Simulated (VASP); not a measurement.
# SnTe in VASP: notebook

The runs below take SnTe through single point, with r2SCAN.

Program: VASP 6.6.1. These are calculated values, not measurements. Logs are shortened: lines on timing, memory, paths and dates and some standing lists are left out, and cuts for length are marked.

### 1 The cell of the first run

The cell holds a slab with vacuum, 4 atoms: a = 4.723 Å, b = 4.584 Å, c = 29.417 Å, α = 90.00°, β = 90.00°, γ = 90.00°.

### 2 Single point, r2SCAN (uniaxial y strain +2.0%)

The input, POSCAR:

```
SnTe
1.0
    4.7234917664      0.0000000000      0.0000000000
    0.0000000000      4.5838821582      0.0000000000
    0.0000000000      0.0000000000     29.4168237988
Sn Te
2 2
Direct
    0.0863888789      0.0000000000      0.3703588197
    0.5863888789      0.5000000000      0.2755300815
    0.5136111211      0.5000000000      0.3733707780
    0.0136111211      0.0000000000      0.2725181232
```

The input, INCAR.step1:

```
SYSTEM = SnTe
PREC = Accurate
ENCUT = 440
ISMEAR = 0
SIGMA = 0.01
LREAL = .FALSE.
LASPH = .TRUE.
NELM = 120
LDIPOL = .TRUE.
IDIPOL = 3
DIPOL = 0.5 0.5 0.323
NBANDS = 28
GGA = PE
ALGO = Normal
EDIFF = 1E-5
LWAVE = .TRUE.
LCHARG = .FALSE.
GGA_COMPAT = .FALSE.
NELMDL = -8
```

The input, INCAR.step2:

```
SYSTEM = SnTe
PREC = Accurate
ENCUT = 440
EDIFF = 1E-6
ISMEAR = 0
SIGMA = 0.01
LREAL = .FALSE.
LASPH = .TRUE.
NELM = 120
ALGO = Normal
ISIF = 2
LWAVE = .FALSE.
LCHARG = .TRUE.
LDIPOL = .TRUE.
IDIPOL = 3
DIPOL = 0.5 0.5 0.323
METAGGA = R2SCAN
LMIXTAU = .TRUE.
LELF = .TRUE.
LVHAR = .TRUE.
LVACPOTAV = .TRUE.
NBANDS = 28
ISTART = 1
GGA_COMPAT = .FALSE.
```

The input, KPOINTS:

```
regular mesh
0
G
  6 6 1
  0 0 0
```

Potentials or basis: VASP PAW PBE potentials, release 64 (Sn_d, Te).

Started as:

```sh
> cat potpaw_PBE.64/Sn_d/POTCAR potpaw_PBE.64/Te/POTCAR > POTCAR
> cp INCAR.step1 INCAR
> mpirun -np 1 vasp_std > vasp.out
> cp INCAR.step2 INCAR
> mpirun -np 1 vasp_std > vasp.out
```

OUTCAR:

```text
SYSTEM = SnTe
   PREC = Accurate
   ENCUT = 440
   EDIFF = 1E-6
   ISMEAR = 0
   LREAL = .FALSE.
   LASPH = .TRUE.
   NELM = 120
   ISIF = 2
   METAGGA = R2SCAN
   ISTART = 1

 ion  position               nearest neighbor table
   1  0.086  0.000  0.370-   4 2.90   3 3.06   3 3.06   3 3.55   3 3.55
   2  0.586  0.500  0.276-   3 2.90   4 3.06   4 3.06   4 3.55   4 3.55
   3  0.514  0.500  0.373-   2 2.90   1 3.06   1 3.06   1 3.55   1 3.55
   4  0.014  0.000  0.273-   1 2.90   2 3.06   2 3.06   2 3.55   2 3.55

  LATTYP: Found a simple orthorhombic cell.
 ALAT       =     4.5838821582
 B/A-ratio  =     1.0304566312
 C/A-ratio  =     6.4174476532

  Lattice vectors:

 A1 = (   0.0000000000,  -4.5838821582,   0.0000000000)
 A2 = (   4.7234917664,   0.0000000000,   0.0000000000)
 A3 = (   0.0000000000,   0.0000000000,  29.4168237988)

Analysis of symmetry for initial positions (statically):
=====================================================================
 Subroutine PRICEL returns:
 Original cell was already a primitive cell.

 Routine SETGRP: Setting up the symmetry group for a
 simple orthorhombic supercell.

 Subroutine GETGRP returns: Found  4 space group operations
 (whereof  2 operations were pure point group operations)
 out of a pool of  8 trial point group operations.

The static configuration has the point symmetry C_1h.
 The point group associated with its full space group is C_2v.

Analysis of symmetry for dynamics (positions and initial velocities):
=====================================================================
 Subroutine PRICEL returns:
 Original cell was already a primitive cell.

 Routine SETGRP: Setting up the symmetry group for a
 simple orthorhombic supercell.

 Subroutine GETGRP returns: Found  4 space group operations
 (whereof  2 operations were pure point group operations)
 out of a pool of  8 trial point group operations.

The dynamic configuration has the point symmetry C_1h.
 The point group associated with its full space group is C_2v.

 Subroutine INISYM returns: Found  4 space group operations
 (whereof  2 operations are pure point group operations),
 and found     1 'primitive' translations

----------------------------------------------------------------------------------------

                                     Primitive cell

  volume of cell :     636.9310

  direct lattice vectors                    reciprocal lattice vectors
     4.723491766  0.000000000  0.000000000     0.211707789  0.000000000  0.000000000
     0.000000000  4.583882158  0.000000000     0.000000000  0.218155695  0.000000000
     0.000000000  0.000000000 29.416823799     0.000000000  0.000000000  0.033994153

  length of vectors
     4.723491766  4.583882158 29.416823799     0.211707789  0.218155695  0.033994153

  position of ions in fractional coordinates (direct lattice)
     0.086388879  0.000000000  0.370358820
     0.586388879  0.500000000  0.275530082
     0.513611121  0.500000000  0.373370778
     0.013611121  0.000000000  0.272518123

  ion indices of the primitive-cell ions
   primitive index   ion index
                 1           1
                 2           2
                 3           3
                 4           4

----------------------------------------------------------------------------------------

 KPOINTS: regular mesh

Automatic generation of k-mesh.
 Grid dimensions read from file:
 generate k-points for:    6    6    1

 Generating k-lattice:

  Cartesian coordinates                     Fractional coordinates (reciprocal lattice)
     0.035284632  0.000000000  0.000000000     0.166666667  0.000000000  0.000000000
     0.000000000  0.036359283  0.000000000     0.000000000  0.166666667  0.000000000
     0.000000000  0.000000000  0.033994153     0.000000000  0.000000000  1.000000000

  Length of vectors
     0.035284632  0.036359283  0.033994153

  Shift w.r.t. Gamma in fractional coordinates (k-lattice)
     0.000000000  0.000000000  0.000000000

 Subroutine IBZKPT returns following result:
 ===========================================

 Found     16 irreducible k-points:

 Following reciprocal coordinates:
            Coordinates               Weight
  0.000000  0.000000  0.000000      1.000000
  0.166667  0.000000  0.000000      2.000000
  0.333333  0.000000  0.000000      2.000000
  0.500000  0.000000  0.000000      1.000000
  0.000000  0.166667  0.000000      2.000000
  0.166667  0.166667  0.000000      4.000000
[... 8 lines left out ...]
  0.333333  0.500000  0.000000      2.000000
  0.500000  0.500000  0.000000      1.000000
   k-points           NKPTS =     16   k-points in BZ     NKDIM =     16   number of bands    NBANDS=     28
   number of dos      NEDOS =    301   number of ions     NIONS =      4
   total plane-waves  NPLWV = 215040
   dimension x,y,z NGX =    32 NGY =   32 NGZ =  210
   dimension x,y,z NGXF=    64 NGYF=   64 NGZF=  420
   ions per type =               2   2
   NGX,Y,Z   is equivalent  to a cutoff of  11.26, 11.61, 11.87 a.u.
   NGXF,Y,Z  is equivalent  to a cutoff of  22.53, 23.21, 23.74 a.u.
 SYSTEM =  SnTe
   PREC   = accura    normal or accurate (medium, high low for compatibility)
   ISTART =      1    job   : 0-new  1-cont  2-samecut
   ICHARG =      0    charge: 1-file 2-atom 10-const
   ISPIN  =      1    spin polarized calculation?
   LNONCOLLINEAR =      F non collinear calculations
   LSORBIT =      F    spin-orbit coupling
   LASPH  =      T    aspherical Exc in radial PAW
   ENCUT  =  440.0 eV  32.34 Ry    5.69 a.u.   8.08  7.84 50.31*2*pi/ulx,y,z
   NELM   =    120;   NELMIN=  2; NELMDL=  0     # of ELM steps
   EDIFF  = 0.1E-05   stopping-criterion for ELM
   LREAL  =      F    real-space projection
   EDIFFG = 0.1E-04   stopping-criterion for IOM
   NSW    =      0    number of steps for IOM
   IBRION =     -1    ionic relax: 0-MD 1-quasi-New 2-CG
   NFREE  =      0    steps in history (QN), initial steepest desc. (CG)
   ISIF   =      2    stress and relaxation
   ISYM   =      2    0-nonsym 1-usesym 2-fastsym
   POTIM  = 0.5000    time-step for ionic-motion
   TEBEG  =    0.0;   TEEND  =   0.0 temperature during run
   PSTRESS=    0.0 pullay stress
   NELECT =      40.0000    total number of electrons
   NUPDOWN=      -1.0000    fix difference up-down
   EMIN   =  10.00;   EMAX   =-10.00  energy-range for DOS
   EFERMI =   0.00;   METHOD = LEGACY
   ISMEAR =     0;   SIGMA  =   0.01  broadening in eV -4-tet -1-fermi 0-gaus
   EFERMI_NEDOS =   21; number of points for ismear=-14 and -15
   IALGO  =     38    algorithm
   IMIX   =      4    mixing-type and parameters
     AMIX     =   0.40;   BMIX     =  1.00
     AMIX_MAG =   1.60;   BMIX_MAG =  1.00
  volume/ion in A,a.u.               =     159.23      1074.56
  Fermi-wavevector in a.u.,A,eV,Ry     =   0.650725  1.229692  5.761289  0.423443
  Thomas-Fermi vector in A             =   1.720096
   LORBIT       =      0    0 simple, 1 ext, 2 COOP (PROOUT), +10 PAW based schemes
   METAGGA = R2SCAN    functional components
   LHFCALC =     F    Hartree Fock is set to
   AEXX    =    0.0000 exact exchange contribution
   IVDW    =     0    specifies the selected vdW correction
   LEPSILON=     F    determine dielectric tensor
   LRPA    =     F    only Hartree local field effects (RPA)
 non-spin polarized calculation
 Gauss-broadening in eV      SIGMA  =   0.01
  energy-cutoff  :      440.00
  volume of cell :      636.93
 maximum number of plane-waves:     13412
   NGX = 17   NGY = 15   NGZ =101

 dipolmoment           0.000000      0.000000     -0.000000 electrons x Angstroem

 number of electron      40.0000035 magnetization

 dipolmoment           0.000000      0.000000      0.000000 electrons x Angstroem

 Free energy of the ion-electron system (eV)
  ---------------------------------------------------
  ext. energy  EPLUGINS =         0.00000000
  ---------------------------------------------------
  free energy    TOTEN  =      -101.04534525 eV

  energy without entropy =     -101.04534525  energy(sigma->0) =     -101.04534525

 E-fermi :  -2.4374     XC(G=0):  -2.3187

 val. band max:       -2.5370700287   @ k =   0.3333   0.0000   0.0000
 cond. band min:      -1.0443272593   @ k =   0.3333   0.0000   0.0000
 fundamental gap:      1.4927427694
 Fermi energy:        -2.4374462312

 k-point     1 :       0.0000    0.0000    0.0000
  band No.  band energies     occupation
      1     -24.4262      2.00000
      2     -24.4255      2.00000
      3     -24.4212      2.00000
      4     -24.4151      2.00000
      5     -24.4094      2.00000
      6     -24.3984      2.00000
[... 20 lines left out ...]
     27       2.2957      0.00000
     28       2.5337      0.00000

 k-point     2 :       0.1667    0.0000    0.0000
  band No.  band energies     occupation
      1     -24.4267      2.00000
      2     -24.4246      2.00000
      3     -24.4223      2.00000
      4     -24.4155      2.00000
      5     -24.4076      2.00000
      6     -24.3982      2.00000
[... 20 lines left out ...]
     27       2.2021      0.00000
     28       2.4584      0.00000

 k-point     3 :       0.3333    0.0000    0.0000
  band No.  band energies     occupation
      1     -24.4274      2.00000
      2     -24.4248      2.00000
      3     -24.4223      2.00000
      4     -24.4169      2.00000
      5     -24.4036      2.00000
      6     -24.3983      2.00000
[... 20 lines left out ...]
     27       2.7098      0.00000
     28       3.0040      0.00000

 k-point     4 :       0.5000    0.0000    0.0000
  band No.  band energies     occupation
      1     -24.4269      2.00000
      2     -24.4269      2.00000
      3     -24.4194      2.00000
      4     -24.4194      2.00000
      5     -24.4000      2.00000
      6     -24.3999      2.00000
[... 330 lines left out ...]
     27       3.4152      0.00000
     28       3.4155      0.00000

 k-point    15 :       0.3333    0.5000    0.0000
  band No.  band energies     occupation
      1     -24.4335      2.00000
      2     -24.4335      2.00000
      3     -24.4127      2.00000
      4     -24.4127      2.00000
      5     -24.4001      2.00000
      6     -24.4001      2.00000
[... 20 lines left out ...]
     27       3.2154      0.00000
     28       3.2154      0.00000

 k-point    16 :       0.5000    0.5000    0.0000
  band No.  band energies     occupation
      1     -24.4347      2.00000
      2     -24.4346      2.00000
      3     -24.4127      2.00000
      4     -24.4127      2.00000
      5     -24.3989      2.00000
      6     -24.3989      2.00000
[... 20 lines left out ...]
     27       4.0499      0.00000
     28       4.0499      0.00000

------------------------ aborting loop because EDIFF is reached ----------------------------------------

 vacuum level on the upper side and lower side of the slab       (xc-potential included)        -0.041        -0.039

  FORCE on cell =-STRESS in cart. coord.  units (eV):
  Direction    XX          YY          ZZ          XY          YZ          ZX
  --------------------------------------------------------------------------------------
  -------------------------------------------------------------------------------------
  Total       -0.3579668     -0.9403785      0.0803960      0.0000000      0.0000000      0.0000000
  in kB       -0.9004527     -2.3654887      0.2022332      0.0000000      0.0000000      0.0000000
  external PRESSURE =      -1.0212361 kB  Pullay stress =       0.0000000 kB

 VOLUME and BASIS-vectors are now :
 -----------------------------------------------------------------------------
  energy-cutoff  :      440.00
  volume of cell :      636.93
      direct lattice vectors                 reciprocal lattice vectors
     4.723491766  0.000000000  0.000000000     0.211707789  0.000000000  0.000000000
     0.000000000  4.583882158  0.000000000     0.000000000  0.218155695  0.000000000
     0.000000000  0.000000000 29.416823799     0.000000000  0.000000000  0.033994153

 POSITION                                       TOTAL-FORCE (eV/Angst)
 -----------------------------------------------------------------------------------
      0.40806      0.00000     10.89478        -0.009999      0.000000      0.015670
      2.76980      2.29194      8.10522        -0.009999      0.000000     -0.015670
      2.42604      2.29194     10.98338         0.009999      0.000000      0.014120
      0.06429      0.00000      8.01662         0.009999      0.000000     -0.014120
 -----------------------------------------------------------------------------------
    total drift:                               -0.002139      0.000000      0.000086

  FREE ENERGIE OF THE ION-ELECTRON SYSTEM (eV)
  ---------------------------------------------------
  free  energy   TOTEN  =      -101.0453452519 eV

  energy  without entropy=     -101.0453452519  energy(sigma->0) =     -101.04534525

 vacuum level on the upper side and lower side of the slab         2.109         2.109
```

It took 38 min on 1 thread of Oxide Virtual Turin-like, shared host; peak memory 0.58 GiB.

Results:

```
Free energy                            : -101.0453 eV
Largest force                          : 0.019 eV/Å
Band gap on the k mesh                 : 1.49 eV
Ionisation potential of the upper face : 4.65 eV
```

Forces in eV/Å, atoms in the order of the input:
```
Sn  -0.010  0.000  0.016
Sn  -0.010  0.000 -0.016
Te   0.010  0.000  0.014
Te   0.010  0.000 -0.014
```

Levels at points of the mesh, in eV from the valence-band top:
| k point | band 18 | band 19 | band 20 | band 21 | band 22 | band 23 |
| --- | --- | --- | --- | --- | --- | --- |
| (0.00, 0.00, 0.00) | -1.64 | -1.46 | -0.51 | 1.76 | 2.93 | 3.35 |
| (0.50, 0.00, 0.00) | -1.58 | -0.23 | -0.23 | 1.62 | 1.62 | 1.95 |
| (0.00, 0.50, 0.00) | -1.55 | -0.41 | -0.41 | 1.74 | 1.74 | 1.86 |
| (0.50, 0.50, 0.00) | -3.07 | -1.55 | -1.55 | 3.14 | 3.14 | 4.76 |

Caveat: the cell differs from its parent crystal (uniaxial y strain +2.0%); the PAW data sets were made with another functional, which shifts forces and pressure a little; spin-orbit coupling is left out, which moves the levels of the heavy elements.

### 3 Single point, r2SCAN (uniaxial y strain +3.0%)

The input, POSCAR:

```
SnTe
1.0
    4.7234917664      0.0000000000      0.0000000000
    0.0000000000      4.6288221793      0.0000000000
    0.0000000000      0.0000000000     29.4168237988
Sn Te
2 2
Direct
    0.0877266548      0.0000000000      0.3704346666
    0.5877266548      0.5000000000      0.2754542346
    0.5122733452      0.5000000000      0.3731540805
    0.0122733452      0.0000000000      0.2727348207
```

The input, INCAR.step1:

```
SYSTEM = SnTe
PREC = Accurate
ENCUT = 440
ISMEAR = 0
SIGMA = 0.01
LREAL = .False.
LASPH = .True.
NELM = 120
LDIPOL = .True.
IDIPOL = 3
DIPOL = 0.5 0.5 0.323
NBANDS = 28
GGA = PE
ALGO = Normal
EDIFF = 1E-5
LWAVE = .True.
LCHARG = .False.
GGA_COMPAT = .False.
NELMDL = -8
```

The input, INCAR.step2:

```
SYSTEM = SnTe
PREC = Accurate
ENCUT = 440
EDIFF = 1E-6
ISMEAR = 0
SIGMA = 0.01
LREAL = .False.
LASPH = .True.
NELM = 120
ALGO = Normal
ISIF = 2
LWAVE = .False.
LCHARG = .True.
LDIPOL = .True.
IDIPOL = 3
DIPOL = 0.5 0.5 0.323
METAGGA = R2SCAN
LMIXTAU = .True.
LELF = .True.
LVHAR = .True.
LVACPOTAV = .True.
NBANDS = 28
ISTART = 1
GGA_COMPAT = .False.
```

The input, KPOINTS:

```
Automatic mesh
0
Gamma
  6 6 1
  0 0 0
```

Potentials or basis: VASP PAW PBE potentials, release 64 (Sn_d, Te).

Started as:

```sh
> cat potpaw_PBE.64/Sn_d/POTCAR potpaw_PBE.64/Te/POTCAR > POTCAR
> cp INCAR.step1 INCAR
> mpirun -np 1 vasp_std > vasp.out
> cp INCAR.step2 INCAR
> mpirun -np 1 vasp_std > vasp.out
```

It took 29 min on 1 thread of Oxide Virtual Turin-like, shared host; peak memory 0.61 GiB.

Results (log left out):

| Quantity | Value |
| --- | --- |
| Free energy | -101.0336 eV |
| Largest force | 0.018 eV/Å |
| Band gap on the k mesh | 1.48 eV |
| Ionisation potential of the upper face | 4.71 eV |

Forces on the atoms (eV/Å):
```
Sn  -0.010  0.000  0.016
Sn  -0.010  0.000 -0.016
Te   0.010  0.000  0.014
Te   0.010  0.000 -0.014
```

Levels at points of the mesh, in eV from the valence-band top:
| k point | band 17 | band 18 | band 19 | band 20 | band 21 | band 22 | band 23 | band 24 |
| --- | --- | --- | --- | --- | --- | --- | --- | --- |
| (0.00, 0.00, 0.00) | -2.64 | -1.61 | -1.33 | -0.45 | 1.82 | 2.94 | 3.31 | 3.85 |
| (0.50, 0.00, 0.00) | -1.57 | -1.57 | -0.25 | -0.25 | 1.61 | 1.61 | 1.98 | 1.98 |
| (0.00, 0.50, 0.00) | -1.48 | -1.48 | -0.37 | -0.37 | 1.83 | 1.83 | 1.95 | 1.95 |
| (0.50, 0.50, 0.00) | -2.96 | -2.96 | -1.47 | -1.47 | 3.19 | 3.19 | 4.85 | 4.85 |

Caveat: the cell differs from its parent crystal (uniaxial y strain +3.0%); the PAW data sets were made with another functional, which shifts forces and pressure a little; spin-orbit coupling is left out, which moves the levels of the heavy elements.
